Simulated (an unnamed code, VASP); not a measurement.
# HgTe in VASP and in the unnamed code

File INCAR:

```
SYSTEM = HgTe
ALGO     = Normal         ! electronic algorithm
EDIFF    = 1E-7           ! SCF threshold, eV
ENCUT    = 520            ! plane-wave cutoff, eV
GGA      = PS             ! functional
ISIF     = 2              ! what is computed and relaxed
ISMEAR   = 0              ! smearing method
LASPH    = .TRUE.         ! aspherical terms in the spheres
LCHARG   = .TRUE.         ! write CHGCAR
LELF     = .TRUE.         ! ELF
LREAL    = .FALSE.        ! projectors in reciprocal space
LVHAR    = .TRUE.       
LWAVE    = .FALSE.        ! write WAVECAR
NBANDS   = 36             ! bands
NELM     = 100            ! most SCF steps
PREC     = Accurate       ! precision mode
SIGMA    = 0.02           ! smearing width, eV
```

Contents of KPOINTS:

```
k-points
0
G
  12 12 4
  0 0 0
```

The input POSCAR:

```
HgTe
1.0
    4.4677836136      0.0000000000      0.0000000000
   -2.2338918068      3.8692141080      0.0000000000
    0.0000000000      0.0000000000     10.2483211459
Hg Te
3 3
Direct
    0.3556359237      0.3556359237      0.0000000000
    0.0000000000      0.6443640763      0.6666666667
    0.6443640763      0.0000000000      0.3333333333
    0.4553794379      0.4553794379      0.5000000000
    0.0000000000      0.5446205621      0.1666666667
    0.5446205621      0.0000000000      0.8333333333
```

Input for the unnamed code:

```yaml
crystal:
  lattice:
    - [4.4677836136, 0.0, 0.0]
    - [-2.2338918068, 3.869214108, 0.0]
    - [0.0, 0.0, 10.2483211459]
  atoms:
    - { symbol: Hg, position: [0.3556359237, 0.3556359237, 0.0] }
    - { symbol: Hg, position: [0.0, 0.6443640763, 0.6666666667] }
    - { symbol: Hg, position: [0.6443640763, 0.0, 0.3333333333] }
    - { symbol: Te, position: [0.4553794379, 0.4553794379, 0.5] }
    - { symbol: Te, position: [0.0, 0.5446205621, 0.1666666667] }
    - { symbol: Te, position: [0.5446205621, 0.0, 0.8333333333] }
basis:
  ecutwfc: 420
kpoints:
  mp_grid: { grid: [12, 12, 4] }
  band_path: { path: [VBM, CBM], npoints: 2 }
hamiltonian:
  xc: pbesol
scf:
  occupations: { method: gaussian, width: 0.02 }
output:
  forces: true
  stress: true
  eigenvalues: true
checkpoint:
  read: start.run
  write: ck
  compress: false
  write_wavefunctions: false
  write_every: 100000
```

Alike in both runs: task single point; functional PBEsol; k mesh 12 × 12 × 4; occupations gaussian, width 0.02 eV; no spin polarisation.

```csv
,VASP,unnamed code
version,VASP 6.6.1,unnamed code
potentials or method,"VASP PAW PBE potentials, release 64 (Hg, Te), cutoff 520 eV","scalar-relativistic, plane waves, PAW"
valence electrons in the cell,54,108
```

```csv
,VASP,unnamed code,unnamed code less VASP
gap on the k mesh at the Fermi level (eV),0.35,0.37,+0.016
least direct gap on the mesh (eV),0.57,0.58,+0.010
pressure (GPa),0.5,0.3,-0.20
"traceless stress, the component that is largest in VASP (GPa)",-0.27,-0.28,-0.012
rms of the force components (eV/Å),0.013,0.001,-0.0125
```

VASP's potentials were made for PBE, not for PBEsol. Atom by atom the forces differ by 0.013 eV/Å (rms over components). VASP's potentials hold 54 valence electrons a cell and the unnamed code's 108, so a difference there can come from the potentials and not from the codes.

Neither program's run includes spin-orbit coupling.

Run times:

|  | VASP | unnamed code |
| --- | --- | --- |
| wall time | not given | 110 s |
| run on | 1 core | 1 thread |
| processor | Intel Xeon Platinum 8559C (Emerald Rapids) | Intel Xeon 6975P-C (Granite Rapids) |
| launch command | `mpirun -np 1 vasp_std > vasp.out` | `dft run input.yaml --threads 1 --pin off --max-ram 2560MiB --backend cpu --events-out ev --progress --plain --runs-dir out` |

Each time is that of a single run on a shared host, so it is rough. A run may also have computed things that aren't shown. The unnamed code was a development build.
